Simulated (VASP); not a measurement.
A run of VASP 6.6.1 is set up as follows.

Contents of INCAR:

```
SYSTEM = Mg16O15
PREC     = Accurate       ! precision mode
ENCUT    = 520            ! plane-wave cutoff, eV
EDIFF    = 1E-6           ! SCF threshold, eV
ISMEAR   = -1             ! smearing method
SIGMA    = 0.01           ! smearing width, eV
LREAL    = Auto         
LASPH    = .TRUE.         ! aspherical terms in the spheres
NELM     = 120            ! most SCF steps
ALGO     = Normal         ! electronic algorithm
ISIF     = 2              ! what is computed and relaxed
LWAVE    = .FALSE.        ! write WAVECAR
LCHARG   = .TRUE.         ! write CHGCAR
GGA      = PS             ! functional
LELF     = .TRUE.         ! ELF
LVHAR    = .TRUE.       
NBANDS   = 82             ! bands
GGA_COMPAT= .FALSE.
```

KPOINTS

```
Automatic mesh
0
Gamma
  1 1 1
  0.25 0.25 0.25
```

POSCAR

```
Mg16O15
1.0
   -4.2543812300      4.2543812300      4.2543812300
    4.2543812300     -4.2543812300      4.2543812300
    4.2543812300      4.2543812300     -4.2543812300
Mg O
16 15
Direct
    0.0007709200     -0.0002918200     -0.0005429300
    0.0008018200      0.2507829900      0.7505305200
    0.0007982000      0.5018417800      0.5015992000
    0.0007922800      0.7507613700      0.2505013500
    0.2507932100      0.0007684500      0.7505082600
    0.2518339400      0.2507734300      0.5015486800
    0.2518455300      0.5018223700      0.2505187900
    0.2508232500      0.7507992900      0.0005388900
    0.5008096500      0.0007697300      0.5005319000
    0.5007655200      0.2507653600      0.2505045100
    0.5007968000      0.5007648900      0.0005078300
    0.5008099100      0.7507784700      0.7505314200
    0.7497806300     -0.0002582100      0.2505242700
    0.7497621100      0.2507838300     -0.0005052700
    0.7507940100      0.5007552200      0.7505169200
    0.7507919100      0.7507699800      0.5004980000
    0.0007902800     -0.0000701800      0.5013478200
    0.5024119400      0.5015713100      0.5013267700
    0.0007855300      0.5015817700     -0.0003011800
    0.0007793400      0.7507489500      0.7505185400
    0.2515914000     -0.0000800400      0.2505042900
    0.2515997700      0.2507485000     -0.0003171000
    0.2515876800      0.5015915300      0.7521627500
    0.2515968200      0.7523962500      0.5013333300
    0.4991303000     -0.0000706300     -0.0003317800
    0.5007784800      0.2507372400      0.7505084400
    0.5007922200      0.7507479500      0.2505107900
    0.7499660400     -0.0000638000      0.7488767800
    0.7499561800      0.2507366900      0.5013359100
    0.7499688100      0.5015726900      0.2505146200
    0.7499403700      0.7490849900     -0.0003091000
```

Potentials or basis: VASP PAW PBE potentials, release 64 (Mg, O).

The run is started by

```console
$ cat potpaw_PBE.64/Mg/POTCAR potpaw_PBE.64/O/POTCAR > POTCAR
$ mpirun -np 1 vasp_std > vasp.out
```

(1) What does it give for the largest force?

(2) Estimate the band gap on the k mesh.

Answers

(1) 0.097 eV/Å.

(2) 3.64 eV.

Caveat: the k points lie up to 1.04 Å⁻¹ apart; the PAW data sets were made with another functional, which shifts forces and pressure a little.

Run time: the PBEsol single point behind this (31 atoms in its input) took 91 s on one MPI rank of Intel Xeon 8481C. The host was shared, so the time is rough.
